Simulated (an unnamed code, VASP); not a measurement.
## Two plane-wave programs on MnO2

Contents of INCAR:

```
ALGO = Normal
EDIFF = 1E-6
EDIFFG = -0.01
ENCUT = 520
GGA = PS
IBRION = 2
ISIF = 2
ISMEAR = -1
ISPIN = 2
LASPH = T
LCHARG = F
LMAXMIX = 4
LORBIT = 11
LREAL = F
LUSENCCL = F
LWAVE = F
MAGMOM = 4 0 0
NELM = 150
NSW = 60
PREC = Accurate
SIGMA = 0.05
```

Contents of KPOINTS:

```
k-points
0
Gamma
  9 9 5
```

Contents of POSCAR:

```
MnO2
1.0
    2.8565781804      0.0000000000      0.0000000000
   -1.4282890902      2.4738692722      0.0000000000
    0.0000000000      0.0000000000      4.4173190965
Mn O
1 2
Direct
    0.0000000000      0.0000000000      0.5000000000
    0.3333333333      0.6666666667      0.7062925700
    0.6666666667      0.3333333333      0.2937074300
```

Contents of input.yaml:

```yaml
crystal:
  lattice:
    - [2.8565781804, 0.0, 0.0]
    - [-1.4282890902, 2.4738692722, 0.0]
    - [0.0, 0.0, 4.4173190965]
  atoms:
    - { symbol: Mn, position: [0.0, 0.0, 0.5], spin: 4.0 }
    - { symbol: O, position: [0.3333333333, 0.6666666667, 0.70629257] }
    - { symbol: O, position: [0.6666666667, 0.3333333333, 0.29370743] }
hamiltonian:
  xc: pbesol
  pseudopotentials: { kind: paw }
magnetization:
  spin_polarized: true
kpoints:
  mp_grid: { grid: [9, 9, 5] }
scf:
  occupations: { method: fermi_dirac, width: 0.05 }
output:
  forces: true
  stress: true
  eigenvalues: true
relax:
  f_tol: 0.01
  max_steps: 40
```

Alike in both runs: task relaxation of the atoms; functional PBEsol; k mesh 9 × 9 × 5; occupations fermi-dirac, width 0.05 eV; collinear spin.

|  | VASP | unnamed code |
| --- | --- | --- |
| version | VASP 6.6.1 | unnamed code |
| potentials or method | VASP PAW PBE potentials, release 64 (Mn_pv, O) | unnamed-code PAW |
| plane-wave cutoff (eV) | 520 | 420 |
| valence electrons in the cell | 25 | 27 |

|  | VASP | unnamed code | unnamed code less VASP |
| --- | --- | --- | --- |
| gap on the k mesh at the Fermi level, each at its own relaxed structure (eV) | 0.64 | 0.67 | +0.024 |
| net moment per atom (μB) | 1.00 | 1.00 | 0.000 |
| size of the moment on the site where the two differ most (μB) | 2.83 | 2.48 | -0.351 |

VASP's potentials were made for PBE, not for PBEsol. Site moments also hang on the region over which each program counts them. VASP's potentials hold 25 valence electrons a cell and the unnamed code's 27, so a difference there can come from the potentials and not from the codes.

Noted on the unnamed code's run: odd divisions of the mesh miss points on the zone boundary, where band edges often lie, so the gap on the mesh can be too wide.

Run times:

- unnamed code: 18 s of wall time on 2 threads of an Intel Xeon at 2.5 GHz (Skylake/Cascade Lake), started by `dft run input.yaml --threads 2 --pin off --max-ram 5632MiB --backend cpu --events-out ev --progress --plain --runs-dir out`.

Each run was timed once on a host shared with other jobs, which can slow it. The unnamed code's time covers its whole relaxation, of 4 steps. The unnamed code was a development build. These times show the scale of the cost.
